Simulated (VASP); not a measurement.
HfIrO3: single point with r2SCAN+D3(BJ)+U

Crystal: HfIrO3.

```
Hf Ir O
1.0
     3.04808    0.00000    0.00000
     1.52404   -4.79097    0.00000
     0.00000    0.00000   -7.08066
Hf Ir O
2 2 6
Direct
  0.24960 0.50080 0.75000
  0.75040 0.49920 0.25000
  0.00000 0.00000 0.00000
  0.00000 0.00000 0.50000
  0.92512 0.14976 0.75000
  0.07488 0.85024 0.25000
  0.62673 0.74654 0.95006
  0.37327 0.25346 0.45006
  0.37327 0.25346 0.04994
  0.62673 0.74654 0.54994
```

```json
{"Program": "VASP 6.6.1", "Task": "single point", "Functional": "r2SCAN", "Dispersion": "D3(BJ)", "Potentials or basis": "VASP PAW PBE potentials, release 64 (Hf_pv, Ir, O)", "Cutoff": "520 eV", "k mesh": "6 × 6 × 3", "Occupations": "tetrahedron", "Spin": "no spin polarisation", "Hubbard terms": "Ir d U = 3.82 eV"}
```

The pressure is 18.5 GPa. The largest force is 4.400 eV/Å and the band gap on the k mesh is zero (bands 37 and 38 overlap by 1.59 eV). The dispersion energy per atom is -0.144 eV.

Forces in eV/Å, atoms in the order of the input:
```
Hf   0.000  1.040  0.000
Hf   0.000 -1.040  0.000
Ir   0.000  0.000  0.000
Ir   0.000  0.000  0.000
O    0.000 -4.400  0.000
O    0.000  4.400  0.000
O    0.000  3.716  0.016
O    0.000 -3.716  0.016
O    0.000 -3.716 -0.016
O    0.000  3.716 -0.016
```

Stress tensor (GPa, compression positive):
```
13.58  0.00  0.00
 0.00 15.74  0.00
 0.00  0.00 26.09
```

Levels at points of the mesh, in eV from the Fermi level:
```tsv
k point	band 34	band 35	band 36	band 37	band 38	band 39	band 40	band 41	band 42	band 43
(0.00, 0.00, 0.00)	-3.59	-3.43	-2.81	-1.18	-0.30	0.30	0.61	0.62	0.71	1.19
(0.50, 0.00, 0.00)	-4.60	-3.58	-2.82	0.25	0.75	0.95	1.12	1.42	1.94	2.16
(0.00, 0.50, 0.00)	-3.51	-3.46	-2.90	-1.62	-1.02	1.03	1.10	1.15	1.20	1.69
```

Eigenvalues of the final occupation matrices:
```tsv
site	spin	trace	eigenvalues
site 3 d	1	3.85	0.43 0.50 0.94 0.98 1.00
site 3 d	2	3.85	0.43 0.50 0.94 0.98 1.00
site 4 d	1	3.85	0.43 0.50 0.94 0.98 1.00
site 4 d	2	3.85	0.43 0.50 0.94 0.98 1.00
```

Wall time 8.4 min on 1 thread of Intel(R) Xeon(R) Platinum 8259CL CPU @ 2.50GHz (Skylake/Cascade Lake) (shared host), peak memory 0.3 GiB.

Caveat: the k points lie up to 0.36 Å⁻¹ apart, too coarse for converged energies and pressures of a metal; the PAW data sets were made with another functional, which shifts forces and pressure a little; spin-orbit coupling is left out, which moves the levels of the heavy elements; U without spin polarisation on a metal has little footing; tetrahedron occupations give inexact forces and stress in metals.
